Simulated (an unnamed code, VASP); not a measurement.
## One calculation of Ge, two programs

```
Ge
1.0
     0.00000    3.81140    5.95716
     1.95521    0.00000    5.95716
     1.95521    3.81140    0.00000
Ge
4
Direct
  0.81598 0.81598 0.18402
  0.06598 0.06598 0.43402
  0.18402 0.18402 0.81598
  0.43402 0.43402 0.06598
```

Alike in both runs: functional PBE; k mesh 6 × 6 × 6; occupations gaussian, width 0.1 eV; no spin polarisation.

The unnamed code relaxed the structure, and its values are those at the end. VASP's run is a single point on that final structure, the one shown.

|  | VASP | unnamed code |
| --- | --- | --- |
| version | VASP 6.6.1 | unnamed code |
| potentials or method | VASP PAW PBE potentials, release 64 (Ge_d) | scalar-relativistic, plane waves, PAW |
| plane-wave cutoff (eV) | 520 | 420 |
| valence electrons in the cell | 56 | 56 |

The unnamed code gave:

* gap on the k mesh at the Fermi level (eV): none
* pressure (GPa): 0.0
* rms of the force components (eV/Å): 0.004

Question: Estimate VASP's values.

Answer: gap on the k mesh at the Fermi level (eV): none; pressure (GPa): 0.0; rms of the force components (eV/Å): 0.005.

A gap of «none» marks a metal or a gap that the smearing closes.

How long it took:

- unnamed code: 57 s of wall time on 1 thread of an Arm Neoverse V1, started by `dft run input.yaml --threads 1 --pin off --max-ram 2560MiB --backend cpu --events-out ev --progress --plain --runs-dir out`.

Each time is that of a single run on a shared host, so it is rough. The unnamed code's time covers its whole relaxation, of 7 steps. The unnamed code was a development build. These times show the scale of the cost.
